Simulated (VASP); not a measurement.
# Ta2H (Cmcm) in VASP: single point with PBE

Aim: the single point of Ta2H with PBE.

All numbers are computed with VASP 6.6.1; they aren't measurements. Logs are shortened: lines on timing, memory, paths and dates and some standing lists are left out, and cuts for length are marked.

### 1 The cell of the first run

It takes space group Cmcm (No. 63, orthorhombic). The conventional cell has a = 8.930 Å, b = 5.119 Å, c = 4.815 Å, α = 90.00°, β = 90.00°, γ = 90.00°. Ta (site symmetry m) has 7 Ta at 2.93 to 2.98 Å and 5 H at 2.94 to 3.00 Å within 3.9 Å. Within 3.9 Å of H (site symmetry m2m) lie 10 Ta at 2.94 to 3.00 Å and 2 H at 2.95 Å.

The cell was generated, and may not be a known phase.

### 2 Single point, PBE

The input, INCAR:

```
SYSTEM = Ta2H
PREC = Accurate
ENCUT = 520
EDIFF = 1E-7
ISMEAR = 0
SIGMA = 0.1
LREAL = .False.
LASPH = .True.
NELM = 60
ALGO = Normal
ISIF = 2
LWAVE = .False.
LCHARG = .False.
GGA = PE
NBANDS = 32
```

The input, KPOINTS:

```
Automatic mesh
0
Gamma
  4 4 4
  0 0 0
```

The input, POSCAR:

```
Ta2H
1.0
    4.4650784400     -2.5595693100      0.0000000000
    4.4650784400      2.5595693100      0.0000000000
    0.0000000000      0.0000000000      4.8147330500
Ta H
4 2
Direct
    0.3343294400      0.9943301800      0.7500000000
    0.0056698200      0.6656705600      0.7500000000
    0.9943301800      0.3343294400      0.2500000000
    0.6656705600      0.0056698200      0.2500000000
    0.6671583800      0.3328416200      0.7500000000
    0.3328416200      0.6671583800      0.2500000000
```

Potentials or basis: VASP PAW PBE potentials, release 64 (Ta_pv, H).

On the command line:

```
> cat potpaw_PBE.64/Ta_pv/POTCAR potpaw_PBE.64/H/POTCAR > POTCAR
> mpirun -np 1 vasp_std > vasp.out
```

OUTCAR:

```text
SYSTEM = Ta2H
   PREC = Accurate
   ENCUT = 520
   EDIFF = 1E-7
   ISMEAR = 0
   LREAL = .False.
   LASPH = .True.
   NELM = 60
   ISIF = 2
   GGA = PE

 ion  position               nearest neighbor table
   1  0.334  0.994  0.750-   2 2.93   4 2.97   4 2.97   3 2.97   3 2.97   2 2.98   2 2.98
   2  0.006  0.666  0.750-   1 2.93   3 2.97   3 2.97   4 2.97   4 2.97   1 2.98   1 2.98
   3  0.994  0.334  0.250-   4 2.93   2 2.97   2 2.97   1 2.97   1 2.97   4 2.98   4 2.98
   4  0.666  0.006  0.250-   3 2.93   1 2.97   1 2.97   2 2.97   2 2.97   3 2.98   3 2.98
   5  0.667  0.333  0.750-
   6  0.333  0.667  0.250-

  LATTYP: Found a base centered orthorhombic cell.
 ALAT       =     5.1191386200
 B/A-ratio  =     1.7444647514
 C/A-ratio  =     0.9405357830

  Lattice vectors:

 A1 = (  -4.4650784400,  -2.5595693100,   0.0000000000)
 A2 = (   4.4650784400,  -2.5595693100,   0.0000000000)
 A3 = (   0.0000000000,   0.0000000000,   4.8147330500)

Analysis of symmetry for initial positions (statically):
=====================================================================
 Subroutine PRICEL returns:
 Original cell was already a primitive cell.

 Routine SETGRP: Setting up the symmetry group for a
 base centered orthorhombic supercell.

 Subroutine GETGRP returns: Found  8 space group operations
 (whereof  4 operations were pure point group operations)
 out of a pool of  8 trial point group operations.

The static configuration has the point symmetry C_2h.
 The point group associated with its full space group is D_2h.

Analysis of symmetry for dynamics (positions and initial velocities):
=====================================================================
 Subroutine PRICEL returns:
 Original cell was already a primitive cell.

 Routine SETGRP: Setting up the symmetry group for a
 base centered orthorhombic supercell.

 Subroutine GETGRP returns: Found  8 space group operations
 (whereof  4 operations were pure point group operations)
 out of a pool of  8 trial point group operations.

The dynamic configuration has the point symmetry C_2h.
 The point group associated with its full space group is D_2h.

 Subroutine INISYM returns: Found  8 space group operations
 (whereof  4 operations are pure point group operations),
 and found     1 'primitive' translations

----------------------------------------------------------------------------------------

                                     Primitive cell

  volume of cell :     110.0521

  direct lattice vectors                    reciprocal lattice vectors
     4.465078440 -2.559569310  0.000000000     0.111980116 -0.195345365  0.000000000
     4.465078440  2.559569310  0.000000000     0.111980116  0.195345365  0.000000000
     0.000000000  0.000000000  4.814733050     0.000000000  0.000000000  0.207695835

  length of vectors
     5.146680535  5.146680535  4.814733050     0.225165179  0.225165179  0.207695835

  position of ions in fractional coordinates (direct lattice)
     0.334329440  0.994330180  0.750000000
     0.005669820  0.665670560  0.750000000
     0.994330180  0.334329440  0.250000000
     0.665670560  0.005669820  0.250000000
     0.667158380  0.332841620  0.750000000
     0.332841620  0.667158380  0.250000000

  ion indices of the primitive-cell ions
   primitive index   ion index
                 1           1
                 2           2
                 3           3
                 4           4
                 5           5
                 6           6

----------------------------------------------------------------------------------------

 KPOINTS: Automatic mesh

Automatic generation of k-mesh.
 Grid dimensions read from file:
 generate k-points for:    4    4    4

 Generating k-lattice:

  Cartesian coordinates                     Fractional coordinates (reciprocal lattice)
     0.027995029 -0.048836341  0.000000000     0.250000000  0.000000000  0.000000000
     0.027995029  0.048836341  0.000000000     0.000000000  0.250000000  0.000000000
     0.000000000  0.000000000  0.051923959     0.000000000  0.000000000  0.250000000

  Length of vectors
     0.056291295  0.056291295  0.051923959

  Shift w.r.t. Gamma in fractional coordinates (k-lattice)
     0.000000000  0.000000000  0.000000000

 Subroutine IBZKPT returns following result:
 ===========================================

 Found     21 irreducible k-points:

 Following reciprocal coordinates:
            Coordinates               Weight
  0.000000  0.000000  0.000000      1.000000
  0.250000 -0.000000  0.000000      4.000000
  0.500000 -0.000000  0.000000      2.000000
  0.250000  0.250000  0.000000      2.000000
  0.500000  0.250000  0.000000      4.000000
 -0.250000  0.250000  0.000000      2.000000
[... 13 lines left out ...]
 -0.250000  0.250000  0.500000      2.000000
  0.500000  0.500000  0.500000      1.000000
   k-points           NKPTS =     21   k-points in BZ     NKDIM =     21   number of bands    NBANDS=     32
   number of dos      NEDOS =    301   number of ions     NIONS =      6
   total plane-waves  NPLWV =  57600
   dimension x,y,z NGX =    40 NGY =   40 NGZ =   36
   dimension x,y,z NGXF=    80 NGYF=   80 NGZF=   72
   ions per type =               4   2
   NGX,Y,Z   is equivalent  to a cutoff of  12.92, 12.92, 12.43 a.u.
   NGXF,Y,Z  is equivalent  to a cutoff of  25.84, 25.84, 24.86 a.u.
 SYSTEM =  Ta2H
   PREC   = accura    normal or accurate (medium, high low for compatibility)
   ISTART =      0    job   : 0-new  1-cont  2-samecut
   ICHARG =      2    charge: 1-file 2-atom 10-const
   ISPIN  =      1    spin polarized calculation?
   LNONCOLLINEAR =      F non collinear calculations
   LSORBIT =      F    spin-orbit coupling
   LASPH  =      T    aspherical Exc in radial PAW
   ENCUT  =  520.0 eV  38.22 Ry    6.18 a.u.   9.57  9.57  8.95*2*pi/ulx,y,z
   NELM   =     60;   NELMIN=  2; NELMDL= -5     # of ELM steps
   EDIFF  = 0.1E-06   stopping-criterion for ELM
   LREAL  =      F    real-space projection
   EDIFFG = 0.1E-05   stopping-criterion for IOM
   NSW    =      0    number of steps for IOM
   IBRION =     -1    ionic relax: 0-MD 1-quasi-New 2-CG
   NFREE  =      0    steps in history (QN), initial steepest desc. (CG)
   ISIF   =      2    stress and relaxation
   ISYM   =      2    0-nonsym 1-usesym 2-fastsym
   POTIM  = 0.5000    time-step for ionic-motion
   TEBEG  =    0.0;   TEEND  =   0.0 temperature during run
   PSTRESS=    0.0 pullay stress
   NELECT =      46.0000    total number of electrons
   NUPDOWN=      -1.0000    fix difference up-down
   EMIN   =  10.00;   EMAX   =-10.00  energy-range for DOS
   EFERMI =   0.00;   METHOD = LEGACY
   ISMEAR =     0;   SIGMA  =   0.10  broadening in eV -4-tet -1-fermi 0-gaus
   EFERMI_NEDOS =   21; number of points for ismear=-14 and -15
   IALGO  =     38    algorithm
   IMIX   =      4    mixing-type and parameters
     AMIX     =   0.40;   BMIX     =  1.00
     AMIX_MAG =   1.60;   BMIX_MAG =  1.00
  volume/ion in A,a.u.               =      18.34       123.78
  Fermi-wavevector in a.u.,A,eV,Ry     =   1.224037  2.313095 20.385170  1.498268
  Thomas-Fermi vector in A             =   2.359127
   LORBIT       =      0    0 simple, 1 ext, 2 COOP (PROOUT), +10 PAW based schemes
   GGA     = PE    functional components
   LHFCALC =     F    Hartree Fock is set to
   AEXX    =    0.0000 exact exchange contribution
   IVDW    =     0    specifies the selected vdW correction
   LEPSILON=     F    determine dielectric tensor
   LRPA    =     F    only Hartree local field effects (RPA)
 non-spin polarized calculation
 Gauss-broadening in eV      SIGMA  =   0.10
  energy-cutoff  :      520.00
  volume of cell :      110.05
 maximum number of plane-waves:      2984
 NGX is ok and might be reduce to    40
   NGX = 19   NGY = 19   NGZ = 17

 number of electron      45.9999994 magnetization

 Free energy of the ion-electron system (eV)
  ---------------------------------------------------
  ext. energy  EPLUGINS =         0.00000000
  ---------------------------------------------------
  free energy    TOTEN  =       -47.23557828 eV

  energy without entropy =      -47.21956876  energy(sigma->0) =      -47.22757352

 E-fermi :   3.0459     XC(G=0): -10.6863

 val. band max:        3.0378436082   @ k =   0.5000   0.5000   0.0000
 cond. band min:       3.0805926738   @ k =   0.2500  -0.0000   0.0000
 fundamental gap:      0.0427490656
 Fermi energy:         3.0458768941

 k-point     1 :       0.0000    0.0000    0.0000
  band No.  band energies     occupation
      1     -31.6977      2.00000
      2     -31.5600      2.00000
      3     -31.5183      2.00000
      4     -31.4021      2.00000
      5     -31.3497      2.00000
      6     -31.2786      2.00000
[... 24 lines left out ...]
     31       5.2909      0.00000
     32       5.4540      0.00000

 k-point     2 :       0.2500   -0.0000    0.0000
  band No.  band energies     occupation
      1     -31.6596      2.00000
      2     -31.5224      2.00000
      3     -31.5089      2.00000
      4     -31.4168      2.00000
      5     -31.3971      2.00000
      6     -31.3676      2.00000
[... 24 lines left out ...]
     31       5.9484      0.00000
     32       6.1142      0.00000

 k-point     3 :       0.5000   -0.0000    0.0000
  band No.  band energies     occupation
      1     -31.5683      2.00000
      2     -31.5430      2.00000
      3     -31.5139      2.00000
      4     -31.4483      2.00000
      5     -31.4153      2.00000
      6     -31.3633      2.00000
[... 24 lines left out ...]
     31       5.8036      0.00000
     32       6.2041      0.00000

 k-point     4 :       0.2500    0.2500    0.0000
  band No.  band energies     occupation
      1     -31.6815      2.00000
      2     -31.5776      2.00000
      3     -31.4487      2.00000
      4     -31.4293      2.00000
      5     -31.3346      2.00000
      6     -31.2948      2.00000
[... 549 lines left out ...]
     31       5.7867      0.00000
     32       5.7867      0.00000

 k-point    20 :      -0.2500    0.2500    0.5000
  band No.  band energies     occupation
      1     -31.6173      2.00000
      2     -31.6173      2.00000
      3     -31.5261      2.00000
      4     -31.5261      2.00000
      5     -31.2617      2.00000
      6     -31.2617      2.00000
[... 24 lines left out ...]
     31       5.7734      0.00000
     32       5.7734      0.00000

 k-point    21 :       0.5000    0.5000    0.5000
  band No.  band energies     occupation
      1     -31.6532      2.00000
      2     -31.6532      2.00000
      3     -31.4100      2.00000
      4     -31.4100      2.00000
      5     -31.3661      2.00000
      6     -31.3661      2.00000
[... 24 lines left out ...]
     31       6.1350      0.00000
     32       6.1350      0.00000

------------------------ aborting loop because EDIFF is reached ----------------------------------------

  FORCE on cell =-STRESS in cart. coord.  units (eV):
  Direction    XX          YY          ZZ          XY          YZ          ZX
  --------------------------------------------------------------------------------------
  -------------------------------------------------------------------------------------
  Total       -9.3599538    -15.3801458    -12.9137949      0.0000000     -0.0000000      0.0000000
  in kB     -136.2655563   -223.9096650   -188.0036461      0.0000000     -0.0000000      0.0000000
  external PRESSURE =    -182.7262892 kB  Pullay stress =       0.0000000 kB

 VOLUME and BASIS-vectors are now :
 -----------------------------------------------------------------------------
  energy-cutoff  :      520.00
  volume of cell :      110.05
      direct lattice vectors                 reciprocal lattice vectors
     4.465078440 -2.559569310  0.000000000     0.111980116 -0.195345365  0.000000000
     4.465078440  2.559569310  0.000000000     0.111980116  0.195345365  0.000000000
     0.000000000  0.000000000  4.814733050     0.000000000  0.000000000  0.207695835

 POSITION                                       TOTAL-FORCE (eV/Angst)
 -----------------------------------------------------------------------------------
      5.93257      1.68932      3.61105         0.132502     -0.167789     -0.000000
      2.99759      1.68932      3.61105        -0.132502     -0.167789     -0.000000
      5.93257     -1.68932      1.20368         0.132502      0.167789      0.000000
      2.99759     -1.68932      1.20368        -0.132502      0.167789      0.000000
      4.46508     -0.85571      3.61105         0.000000     -0.278850     -0.000000
      4.46508      0.85571      1.20368         0.000000      0.278850      0.000000
 -----------------------------------------------------------------------------------
    total drift:                                0.000000     -0.000000      0.000000

  FREE ENERGIE OF THE ION-ELECTRON SYSTEM (eV)
  ---------------------------------------------------
  free  energy   TOTEN  =       -47.2355782824 eV

  energy  without entropy=      -47.2195687625  energy(sigma->0) =      -47.22757352
```

Run time: 80 s. Hardware: 1 thread of Intel Xeon Platinum 8259CL at 2.50GHz (Skylake/Cascade Lake), shared host; peak memory 0.25 GiB.

What came out:

- Free energy: -47.2356 eV
- Pressure: -18.3 GPa
- Largest force: 0.279 eV/Å
- Band gap on the k mesh: zero (bands 23 and 24 overlap by 1.07 eV)

Forces on the atoms (eV/Å):
```
Ta   0.133 -0.168  0.000
Ta  -0.133 -0.168  0.000
Ta   0.133  0.168  0.000
Ta  -0.133  0.168  0.000
H    0.000 -0.279  0.000
H    0.000  0.279  0.000
```

Levels at points of the mesh, in eV from the Fermi level:
```csv
k point,band 19,band 20,band 21,band 22,band 23,band 24,band 25,band 26,band 27,band 28
"(0.00, 0.00, 0.00)",-1.65,-0.86,-0.72,-0.40,0.64,0.82,0.89,1.30,1.36,1.51
"(0.50, 0.00, 0.00)",-1.67,-1.28,-0.79,-0.72,-0.54,0.24,0.69,0.89,1.75,2.10
"(0.50, 0.50, 0.00)",-1.34,-0.99,-0.85,-0.46,-0.19,-0.01,0.29,1.11,1.27,2.28
"(0.00, 0.00, 0.50)",-0.58,-0.58,-0.53,-0.53,-0.07,-0.07,0.32,0.32,0.68,0.68
"(0.50, 0.00, 0.50)",-0.88,-0.88,-0.53,-0.53,-0.44,-0.44,1.38,1.38,2.20,2.20
"(0.50, 0.50, 0.50)",-1.09,-1.09,-0.71,-0.71,-0.18,-0.18,1.37,1.37,1.66,1.66
```

Caveat: the stress differs along the axes, from -22 to -14 GPa; spin-orbit coupling is left out, which moves the levels of the heavy elements.

The gap in the log of VASP goes by the Fermi energy; the results here count the filled bands.